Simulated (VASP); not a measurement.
Wanted: the native input for a VASP 6.6.1 run.

```
Task                   : single point
Functional             : PBE
Potentials or basis    : VASP PAW PBE potentials, release 64 (Be, Ga_d)
Cutoff                 : 520 eV
k mesh                 : 4 × 4 × 4
Occupations            : gaussian, width 0.1 eV
Spin                   : no spin polarisation
Dipole correction      : no
Further INCAR settings : ALGO = Normal; EDIFF = 1e-07; NBANDS = 28
```

The structure of BeGa3 lies in POSCAR:

```
BeGa3
1.0
    4.1501658730      0.0000000000      0.0000000000
    0.0000000000      4.1501658730      0.0000000000
    0.0000000000      0.0000000000      3.6757811746
Be Ga
1 3
Direct
    0.0000000000      0.0000000000      0.0000000000
    0.0000000000      0.5000000000      0.5000000000
    0.5000000000      0.0000000000      0.5000000000
    0.5000000000      0.5000000000      0.0000000000
```

One way to write it, as run:

INCAR

```
PREC     = Accurate       # precision mode
ENCUT    = 520            # plane-wave cutoff, eV
EDIFF    = 1E-7           # SCF threshold, eV
ISMEAR   = 0              # smearing method
SIGMA    = 0.1            # smearing width, eV
LREAL    = False          # projectors in reciprocal space
LASPH    = True           # aspherical terms in the spheres
NELM     = 80             # most SCF steps
ALGO     = Normal         # electronic algorithm
ISIF     = 2              # what is computed and relaxed
LWAVE    = False          # write WAVECAR
LCHARG   = True           # write CHGCAR
GGA      = PE             # functional
LELF     = True           # ELF
LVHAR    = True         
NBANDS   = 28             # bands
```

KPOINTS

```
regular mesh
0
Gamma
  4 4 4
```

Potentials or basis: VASP PAW PBE potentials, release 64 (Be, Ga_d).

Launch:

```sh
$ cat potpaw_PBE.64/Be/POTCAR potpaw_PBE.64/Ga_d/POTCAR > POTCAR
$ mpirun -np 1 vasp_std > vasp.out
```

It gave:

| Property | Result |
| --- | --- |
| Pressure | 0.2 GPa |
| Band gap on the k mesh | zero (an odd number of electrons rules out a gap without spin polarisation) |

Caveat: the k points lie up to 0.43 Å⁻¹ apart, too coarse for converged energies and pressures of a metal.

Run time: 14 s on 1 thread of Intel(R) Xeon(R) 6975P-C (Granite Rapids) (shared host), peak memory 0.18 GiB.
